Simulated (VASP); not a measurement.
## ZnCl2: single point with RPBE+D3(BJ)

The system is ZnCl2, a slab with vacuum.

```
Zn Cl
1.0
     3.30722    0.00000    0.00000
    -1.65361    2.86414    0.00000
     0.00000    0.00000   32.00000
Zn Cl
1 2
Cartesian
  0.0000 0.0000 16.0000
  0.0000 1.9094 17.5274
  0.0000 1.9094 14.4726
```

```
Program                : VASP 6.6.1
Task                   : single point
Functional             : RPBE
Dispersion             : D3(BJ)
Potentials or basis    : VASP PAW PBE potentials, release 64 (Zn, Cl)
Cutoff                 : 400 eV
k mesh                 : 9 × 9 × 1
Occupations            : tetrahedron
Spin                   : no spin polarisation
Dipole correction      : yes
Further INCAR settings : ALGO = Normal; EDIFF = 1e-06; NBANDS = 20; NELMDL = -8
```

```yaml
Largest_force: 0.023 eV/Å
Band_gap_on_the_k_mesh: 3.99 eV
Dispersion_energy_per_atom: -0.897 eV
```

Forces on the atoms (eV/Å):
```
Zn   0.000  0.000  0.000
Cl   0.000  0.000  0.023
Cl   0.000  0.000 -0.023
```

Levels at points of the mesh, in eV from the valence-band top:
```
           k point  band 10  band 11  band 12  band 13  band 14  band 15  band 16  band 17
(0.00, 0.00, 0.00)    -0.32    -0.32     0.00     0.00     3.99     6.71     6.89     7.30
```

Wall time 110 s on 1 thread of Intel(R) Xeon(R) Processor (Emerald Rapids), on a shared host, peak memory 0.35 GiB.

Caveat: the PAW data sets were made with another functional, which shifts forces and pressure a little.
